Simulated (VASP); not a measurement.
Runs of VASP 6.6.1 on Sc. The structure is that of space group P6/mmm (No. 191), or close to it. The cells are those of the table. This isn't the form of Sc at room conditions, which is hcp.

| cell | gap on the mesh (eV) | pressure (GPa) |
| --- | --- | --- |
| a = 5.264, b = 5.264, c = 3.288 Å, angles 90.0, 90.0, 120.0°, 3 atoms | none | -1.8 |
| a = 5.330, b = 5.330, c = 3.330 Å, angles 90.0, 90.0, 120.0°, 3 atoms | none | (a) |
| a = 5.125, b = 5.125, c = 3.202 Å, angles 90.0, 90.0, 120.0°, 3 atoms | none | (b) |
| a = 5.395, b = 5.395, c = 3.370 Å, angles 90.0, 90.0, 120.0°, 3 atoms | none | -4.7 |
| a = 5.195, b = 5.195, c = 3.245 Å, angles 90.0, 90.0, 120.0°, 3 atoms | none | 0.0 |

Alike in all rows: task single point; level revPBE; potentials or basis VASP PAW PBE potentials, release 64 (Sc_sv); no spin polarisation; k mesh 8 × 8 × 11; cutoff (eV) 520; smearing fermi-dirac 0.1 eV.

Question: Estimate the missing entries.

Answer: (a) -3.4; (b) 2.2.

Caveats: the PAW data sets were made with another functional, which shifts forces and pressure a little; the cell stands under tension (at least some runs).

A gap of «none» marks levels without a gap at the run's occupations.

Time and hardware: 5 timed runs behind this (revPBE single point; inputs of 3 atoms) took 99 s to 2.1 min of wall time each (median 1.9 min), on one MPI rank of Intel Xeon Platinum 8259CL (Skylake/Cascade Lake). Launch command: `mpirun -np 1 vasp_std > vasp.out`. The hosts were shared, so the times are rough.
